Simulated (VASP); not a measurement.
# CoSi2 in VASP: further runs

Runs on CoSi2. Level: PBEsol. Tasks: single point.

Program: VASP 6.6.1. These are calculated values, not measurements. Logs are shortened: lines on timing, memory, paths and dates and some standing lists are left out, and cuts for length are marked.

### Step 1. The cell of the first run

The cell holds a slab with vacuum, 12 atoms: a = 3.757 Å, b = 3.757 Å, c = 25.735 Å, α = 90.00°, β = 90.00°, γ = 120.00°.

### Step 2. Single point, PBEsol

File INCAR:

```
SYSTEM = CoSi2
  PREC = Accurate
  ENCUT = 520
  EDIFF = 1E-6
  ISMEAR = 0
  SIGMA = 0.1
  LREAL = .FALSE.
  LASPH = .TRUE.
  NELM = 80
  ALGO = Normal
  ISIF = 2
  LWAVE = .FALSE.
  LCHARG = .TRUE.
  LDIPOL = .TRUE.
  IDIPOL = 3
  DIPOL = 0.5 0.5 0.500
  GGA = PS
  LELF = .TRUE.
  LVHAR = .TRUE.
  LVACPOTAV = .TRUE.
  NBANDS = 46
```

File KPOINTS:

```
Automatic mesh
0
G
  9 9 1
  0 0 0
```

File POSCAR:

```
CoSi2
1.0
    3.7565103795      0.0000000000      0.0000000000
   -1.8782551897      3.2532334182      0.0000000000
    0.0000000000      0.0000000000     25.7351225838
Si Co
8 4
Direct
    0.0000000000      0.0000000000      0.2914305139
    0.3333333333      0.6666666667      0.3510217956
    0.6666666667      0.3333333333      0.4106130774
    0.0000000000      0.0000000000      0.4702043591
    0.3333333333      0.6666666667      0.5297956409
    0.6666666667      0.3333333333      0.5893869226
    0.0000000000      0.0000000000      0.6489782044
    0.3333333333      0.6666666667      0.7085694861
    0.6666666667      0.3333333333      0.3212261548
    0.3333333333      0.6666666667      0.4404087183
    0.0000000000      0.0000000000      0.5595912817
    0.6666666667      0.3333333333      0.6787738452
```

Potentials or basis: VASP PAW PBE potentials, release 64 (Si, Co).

The run is started by

```
> cat potpaw_PBE.64/Si/POTCAR potpaw_PBE.64/Co/POTCAR > POTCAR
> mpirun -np 1 vasp_std > vasp.out
```

OUTCAR:

```text
SYSTEM = CoSi2
   PREC = Accurate
   ENCUT = 520
   EDIFF = 1E-6
   ISMEAR = 0
   LREAL = .FALSE.
   LASPH = .TRUE.
   NELM = 80
   ISIF = 2
   GGA = PS

 ion  position               nearest neighbor table
   1  0.000  0.000  0.291-   9 2.30   9 2.30   9 2.30   2 2.66   2 2.66   2 2.66
   2  0.333  0.667  0.351-   9 2.30   9 2.30   9 2.30  10 2.30   1 2.66   1 2.66   1 2.66   3 2.66
                             3 2.66   3 2.66
   3  0.667  0.333  0.411-   9 2.30  10 2.30  10 2.30  10 2.30   4 2.66   4 2.66   4 2.66   2 2.66
                             2 2.66   2 2.66
   4  0.000  0.000  0.470-  10 2.30  10 2.30  10 2.30  11 2.30   3 2.66   3 2.66   3 2.66   5 2.66
                             5 2.66   5 2.66
   5  0.333  0.667  0.530-  11 2.30  11 2.30  11 2.30  10 2.30   6 2.66   6 2.66   6 2.66   4 2.66
                             4 2.66   4 2.66
   6  0.667  0.333  0.589-  12 2.30  11 2.30  11 2.30  11 2.30   5 2.66   5 2.66   5 2.66   7 2.66
                             7 2.66   7 2.66
   7  0.000  0.000  0.649-  12 2.30  12 2.30  12 2.30  11 2.30   8 2.66   8 2.66   8 2.66   6 2.66
                             6 2.66   6 2.66
   8  0.333  0.667  0.709-  12 2.30  12 2.30  12 2.30   7 2.66   7 2.66   7 2.66
   9  0.667  0.333  0.321-   2 2.30   2 2.30   3 2.30   2 2.30   1 2.30   1 2.30   1 2.30
  10  0.333  0.667  0.440-   4 2.30   4 2.30   4 2.30   5 2.30   3 2.30   3 2.30   3 2.30   2 2.30

  11  0.000  0.000  0.560-   5 2.30   5 2.30   5 2.30   4 2.30   6 2.30   6 2.30   6 2.30   7 2.30

  12  0.667  0.333  0.679-   7 2.30   7 2.30   7 2.30   6 2.30   8 2.30   8 2.30   8 2.30

  LATTYP: Found a hexagonal cell.
 ALAT       =     3.7565103795
 C/A-ratio  =     6.8508056637

  Lattice vectors:

 A1 = (   3.7565103795,   0.0000000000,   0.0000000000)
 A2 = (  -1.8782551897,   3.2532334182,   0.0000000000)
 A3 = (   0.0000000000,   0.0000000000,  25.7351225838)

Analysis of symmetry for initial positions (statically):
=====================================================================
 Subroutine PRICEL returns:
 Original cell was already a primitive cell.

 Routine SETGRP: Setting up the symmetry group for a
 hexagonal supercell.

 Subroutine GETGRP returns: Found 12 space group operations
 (whereof  6 operations were pure point group operations)
 out of a pool of 24 trial point group operations.

The static configuration has the point symmetry C_3v.
 The point group associated with its full space group is D_3d.

Analysis of symmetry for dynamics (positions and initial velocities):
=====================================================================
 Subroutine PRICEL returns:
 Original cell was already a primitive cell.

[... 136 lines left out ...]
  volume/ion in A,a.u.               =      26.21       176.86
  Fermi-wavevector in a.u.,A,eV,Ry     =   0.982583  1.856812 13.136000  0.965469
  Thomas-Fermi vector in A             =   2.113676
   LORBIT       =      0    0 simple, 1 ext, 2 COOP (PROOUT), +10 PAW based schemes
   GGA     = PS    functional components
   LHFCALC =     F    Hartree Fock is set to
   AEXX    =    0.0000 exact exchange contribution
   IVDW    =     0    specifies the selected vdW correction
   LEPSILON=     F    determine dielectric tensor
   LRPA    =     F    only Hartree local field effects (RPA)
 non-spin polarized calculation
 Gauss-broadening in eV      SIGMA  =   0.10
  energy-cutoff  :      520.00
  volume of cell :      314.50
 maximum number of plane-waves:      8513
 NGX is ok and might be reduce to    28
   NGX = 13   NGY = 13   NGZ = 95

 dipolmoment           0.000000      0.000000      0.000000 electrons x Angstroem

 number of electron      67.9999999 magnetization

 dipolmoment           0.000000      0.000000     -0.000001 electrons x Angstroem

 Free energy of the ion-electron system (eV)
  ---------------------------------------------------
  ext. energy  EPLUGINS =         0.00000000
  ---------------------------------------------------
  free energy    TOTEN  =       -81.21757794 eV

  energy without entropy =      -81.17903435  energy(sigma->0) =      -81.19830614

 E-fermi :   2.3023     XC(G=0):  -6.4524

 val. band max:        2.2755028964   @ k =   0.2222   0.1111   0.0000
 cond. band min:       2.3180839597   @ k =   0.3333   0.0000   0.0000
 fundamental gap:      0.0425810633
 Fermi energy:         2.3023117513

 k-point     1 :       0.0000    0.0000    0.0000
  band No.  band energies     occupation
      1     -10.7569      2.00000
      2     -10.0643      2.00000
      3      -9.0448      2.00000
      4      -7.8829      2.00000
      5      -5.9424      2.00000
      6      -4.3118      2.00000
[... 577 lines left out ...]
     45       7.6844      0.00000
     46       7.6844      0.00000

------------------------ aborting loop because EDIFF is reached ----------------------------------------

  FORCE on cell =-STRESS in cart. coord.  units (eV):
  Direction    XX          YY          ZZ          XY          YZ          ZX
  --------------------------------------------------------------------------------------
  -------------------------------------------------------------------------------------
  Total       -2.5990545     -2.5990545     -1.8376604     -0.0000000      0.0000000     -0.0000000
  in kB      -13.2403635    -13.2403635     -9.3615934     -0.0000000      0.0000000     -0.0000000
  external PRESSURE =     -11.9474401 kB  Pullay stress =       0.0000000 kB

 VOLUME and BASIS-vectors are now :
 -----------------------------------------------------------------------------
  energy-cutoff  :      520.00
  volume of cell :      314.50
      direct lattice vectors                 reciprocal lattice vectors
     3.756510379  0.000000000  0.000000000     0.266204509  0.153693245  0.000000000
    -1.878255190  3.253233418  0.000000000     0.000000000  0.307386490  0.000000000
     0.000000000  0.000000000 25.735122584     0.000000000  0.000000000  0.038857402

 POSITION                                       TOTAL-FORCE (eV/Angst)
 -----------------------------------------------------------------------------------
      0.00000      0.00000      7.50000        -0.000000     -0.000000      0.652415
     -0.00000      2.16882      9.03359        -0.000000      0.000000     -0.118602
      1.87826      1.08441     10.56718         0.000000     -0.000000     -0.223712
      0.00000      0.00000     12.10077        -0.000000      0.000000     -0.095810
     -0.00000      2.16882     13.63436         0.000000     -0.000000      0.095810
      1.87826      1.08441     15.16794        -0.000000      0.000000      0.223712
      0.00000      0.00000     16.70153        -0.000000      0.000000      0.118602
     -0.00000      2.16882     18.23512         0.000000      0.000000     -0.652415
      1.87826      1.08441      8.26679         0.000000      0.000000     -0.398661
     -0.00000      2.16882     11.33397        -0.000000      0.000000      0.186003
      0.00000      0.00000     14.40115         0.000000      0.000000     -0.186003
      1.87826      1.08441     17.46833        -0.000000      0.000000      0.398661
 -----------------------------------------------------------------------------------
    total drift:                                0.000000     -0.000000     -0.000061

  FREE ENERGIE OF THE ION-ELECTRON SYSTEM (eV)
  ---------------------------------------------------
  free  energy   TOTEN  =       -81.2175779371 eV

  energy  without entropy=      -81.1790343528  energy(sigma->0) =      -81.19830614

 vacuum level on the upper side and lower side of the slab         7.280         7.280
```

OSZICAR:

```text
N       E                     dE             d eps       ncg     rms          rms(c)
DAV:   1     0.484571608739E+03    0.48457E+03   -0.27012E+04  1104   0.132E+03
DAV:   2    -0.398578493381E+02   -0.52443E+03   -0.50207E+03  1184   0.317E+02
DAV:   3    -0.862770976056E+02   -0.46419E+02   -0.44905E+02  1306   0.123E+02
[... 21 lines left out ...]
DAV:  25    -0.812175597569E+02   -0.33166E-04   -0.21933E-06  1022   0.608E-03    0.563E-03
DAV:  26    -0.812175734911E+02   -0.13734E-04   -0.11507E-06  1008   0.410E-03    0.272E-03
DAV:  27    -0.812175754856E+02   -0.19945E-05   -0.12278E-07   874   0.223E-03    0.193E-03
DAV:  28    -0.812175771372E+02   -0.16516E-05   -0.12329E-07   842   0.234E-03    0.972E-04
DAV:  29    -0.812175779371E+02   -0.79993E-06   -0.70850E-08   784   0.115E-03
   1 F= -.81217578E+02 E0= -.81198306E+02  d E =-.385436E-01
```

stdout:

```text
POSCAR found type information on POSCAR SiCo
 POSCAR found :  2 types and      12 ions
 scaLAPACK will be used
 -----------------------------------------------------------------------------
[... 23 lines left out ...]
|     Did not find any points to average over, which means that no vacuum     |
|     field-free region was found. Please increase the size of  your cell     |
|     in the dimension of the dipole correction to obtain accurate            |
|     workfunction values.                                                    |
|                                                                             |
 -----------------------------------------------------------------------------
```

It took 14 min on 1 thread of Intel Xeon 8259CL, shared host; peak memory 0.43 GiB.

Results:

- Free energy: -81.2176 eV
- Largest force: 0.652 eV/Å
- Band gap on the k mesh: zero (bands 34 and 35 overlap by 2.71 eV)

Forces in eV/Å, atoms in the order of the input:
```
Si   0.000  0.000  0.652
Si   0.000  0.000 -0.119
Si   0.000  0.000 -0.224
Si   0.000  0.000 -0.096
Si   0.000  0.000  0.096
Si   0.000  0.000  0.224
Si   0.000  0.000  0.119
Si   0.000  0.000 -0.652
Co   0.000  0.000 -0.399
Co   0.000  0.000  0.186
Co   0.000  0.000 -0.186
Co   0.000  0.000  0.399
```

Levels at points of the mesh, in eV from the Fermi level:
| k point | band 31 | band 32 | band 33 | band 34 | band 35 | band 36 | band 37 | band 38 |
| --- | --- | --- | --- | --- | --- | --- | --- | --- |
| (0.00, 0.00, 0.00) | 1.16 | 1.16 | 1.76 | 2.25 | 2.25 | 2.44 | 2.69 | 2.97 |

Caveat: the PAW data sets were made with another functional, which shifts forces and pressure a little; the run has no spin polarisation. Spin polarisation is off, so any magnetic state and its effect on volume and gap are missing.

### Step 3. Single point, PBEsol

File INCAR:

```
ALGO     = Normal         # electronic algorithm
DIPOL    = 0.5 0.5 0.500
EDIFF    = 1E-6           # SCF threshold, eV
ENCUT    = 520            # plane-wave cutoff, eV
GGA      = PS             # functional
IDIPOL   = 3            
ISIF     = 2              # what is computed and relaxed
ISMEAR   = 0              # smearing method
LASPH    = True           # aspherical terms in the spheres
LCHARG   = False          # write CHGCAR
LDIPOL   = True         
LREAL    = False          # projectors in reciprocal space
LWAVE    = False          # write WAVECAR
NBANDS   = 46             # bands
NELM     = 100            # most SCF steps
PREC     = Accurate       # precision mode
SIGMA    = 0.1            # smearing width, eV
```

File KPOINTS:

```
k-points
0
Gamma
  9 9 1
```

File POSCAR:

```
CoSi2
1.0
    3.7565103795      0.0000000000      0.0000000000
   -1.8782551897      3.2532334182      0.0000000000
    0.0000000000      0.0000000000     25.7351225838
Si Co
8 4
Direct
    0.0000000000      0.0000000000      0.2967035197
    0.3333333333      0.6666666667      0.3515306355
    0.6666666667      0.3333333333      0.4108269493
    0.0000000000      0.0000000000      0.4694590936
    0.3333333333      0.6666666667      0.5305409052
    0.6666666667      0.3333333333      0.5891730509
    0.0000000000      0.0000000000      0.6484693648
    0.3333333333      0.6666666667      0.7032964811
    0.6666666667      0.3333333333      0.3223910532
    0.3333333333      0.6666666667      0.4412272537
    0.0000000000      0.0000000000      0.5587727461
    0.6666666667      0.3333333333      0.6776089467
```

Potentials or basis: VASP PAW PBE potentials, release 64 (Si, Co).

The run is started by

```
> cat potpaw_PBE.64/Si/POTCAR potpaw_PBE.64/Co/POTCAR > POTCAR
> mpirun -np 1 vasp_std > vasp.out
```

OUTCAR:

```text
EDIFF = 1E-6
   ENCUT = 520
   GGA = PS
   ISIF = 2
   ISMEAR = 0
   LASPH = True
   LREAL = False
   NELM = 100
   PREC = Accurate

 ion  position               nearest neighbor table
   1  0.000  0.000  0.297-   9 2.27   9 2.27   9 2.27   2 2.59   2 2.59   2 2.59
   2  0.333  0.667  0.352-   9 2.29   9 2.29   9 2.29  10 2.31   1 2.59   1 2.59   1 2.59   3 2.65
                             3 2.65   3 2.65
   3  0.667  0.333  0.411-   9 2.28  10 2.31  10 2.31  10 2.31   4 2.64   4 2.64   4 2.64   2 2.65
                             2 2.65   2 2.65
   4  0.000  0.000  0.469-  10 2.29  10 2.29  10 2.29  11 2.30   3 2.64   3 2.64   3 2.64   5 2.68
                             5 2.68   5 2.68
   5  0.333  0.667  0.531-  11 2.29  11 2.29  11 2.29  10 2.30   6 2.64   6 2.64   6 2.64   4 2.68
                             4 2.68   4 2.68
   6  0.667  0.333  0.589-  12 2.28  11 2.31  11 2.31  11 2.31   5 2.64   5 2.64   5 2.64   7 2.65
                             7 2.65   7 2.65
   7  0.000  0.000  0.648-  12 2.29  12 2.29  12 2.29  11 2.31   8 2.59   8 2.59   8 2.59   6 2.65
                             6 2.65   6 2.65
   8  0.333  0.667  0.703-  12 2.27  12 2.27  12 2.27   7 2.59   7 2.59   7 2.59
   9  0.667  0.333  0.322-   1 2.27   1 2.27   1 2.27   3 2.28   2 2.29   2 2.29   2 2.29
[... 805 lines left out ...]
  --------------------------------------------------------------------------------------
  -------------------------------------------------------------------------------------
  Total        0.2180345      0.2180345      0.2241522      0.0000000      0.0000000     -0.0000000
  in kB        1.1107333      1.1107333      1.1418985      0.0000000      0.0000000     -0.0000000
  external PRESSURE =       1.1211217 kB  Pullay stress =       0.0000000 kB

 VOLUME and BASIS-vectors are now :
 -----------------------------------------------------------------------------
  energy-cutoff  :      520.00
  volume of cell :      314.50
      direct lattice vectors                 reciprocal lattice vectors
     3.756510379  0.000000000  0.000000000     0.266204509  0.153693245  0.000000000
    -1.878255190  3.253233418  0.000000000     0.000000000  0.307386490  0.000000000
     0.000000000  0.000000000 25.735122584     0.000000000  0.000000000  0.038857402

 POSITION                                       TOTAL-FORCE (eV/Angst)
 -----------------------------------------------------------------------------------
      0.00000      0.00000      7.63570        -0.000000      0.000000     -0.009860
     -0.00000      2.16882      9.04668         0.000000     -0.000000     -0.007480
      1.87826      1.08441     10.57268        -0.000000     -0.000000      0.007969
      0.00000      0.00000     12.08159        -0.000000     -0.000000     -0.001883
     -0.00000      2.16882     13.65354         0.000000      0.000000      0.001883
      1.87826      1.08441     15.16244         0.000000     -0.000000     -0.007969
      0.00000      0.00000     16.68844        -0.000000      0.000000      0.007480
     -0.00000      2.16882     18.09942         0.000000     -0.000000      0.009860
      1.87826      1.08441      8.29677         0.000000     -0.000000     -0.011639
     -0.00000      2.16882     11.35504         0.000000     -0.000000     -0.004293
      0.00000      0.00000     14.38009         0.000000     -0.000000      0.004293
      1.87826      1.08441     17.43835        -0.000000      0.000000      0.011639
 -----------------------------------------------------------------------------------
    total drift:                                0.000000     -0.000000      0.000022

  FREE ENERGIE OF THE ION-ELECTRON SYSTEM (eV)
  ---------------------------------------------------
  free  energy   TOTEN  =       -81.2975747454 eV

  energy  without entropy=      -81.2637656897  energy(sigma->0) =      -81.28067022

 vacuum level on the upper side and lower side of the slab         7.210         7.210
```

stdout:

```text
POSCAR found type information on POSCAR SiCo
 POSCAR found :  2 types and      12 ions
 scaLAPACK will be used
 -----------------------------------------------------------------------------
|                                                                             |
|                                                                             |
|     You enforced a specific xc type in the INCAR file but a different       |
|     I HOPE YOU KNOW WHAT YOU ARE DOING!                                     |
|                                                                             |
 -----------------------------------------------------------------------------

 LDA part: xc-table for (Slater+PW92), standard interpolation
 POSCAR, INCAR and KPOINTS ok, starting setup
 FFT: planning ... GRIDC
 FFT: planning ... GRID_SOFT
 FFT: planning ... GRID
 WAVECAR not read
 entering main loop
```

It took 13 min on 1 thread of Intel Xeon 8259CL, shared host; peak memory 0.43 GiB.

Results:

| Quantity | Value |
| --- | --- |
| Free energy | -81.2976 eV |
| Largest force | 0.012 eV/Å |
| Band gap on the k mesh | zero (bands 34 and 35 overlap by 2.61 eV) |

Forces in eV/Å, atoms in the order of the input:
```
Si   0.000  0.000 -0.010
Si   0.000  0.000 -0.007
Si   0.000  0.000  0.008
Si   0.000  0.000 -0.002
Si   0.000  0.000  0.002
Si   0.000  0.000 -0.008
Si   0.000  0.000  0.007
Si   0.000  0.000  0.010
Co   0.000  0.000 -0.012
Co   0.000  0.000 -0.004
Co   0.000  0.000  0.004
Co   0.000  0.000  0.012
```

Levels at points of the mesh, in eV from the Fermi level:
```
           k point  band 30  band 31  band 32  band 33  band 34  band 35  band 36  band 37  band 38  band 39
(0.00, 0.00, 0.00)     0.66     1.05     1.05     1.78     2.13     2.13     2.46     2.76     2.84     2.84
```

Caveat: the PAW data sets were made with another functional, which shifts forces and pressure a little; the run has no spin polarisation. Spin polarisation is off, so any magnetic state and its effect on volume and gap are missing.
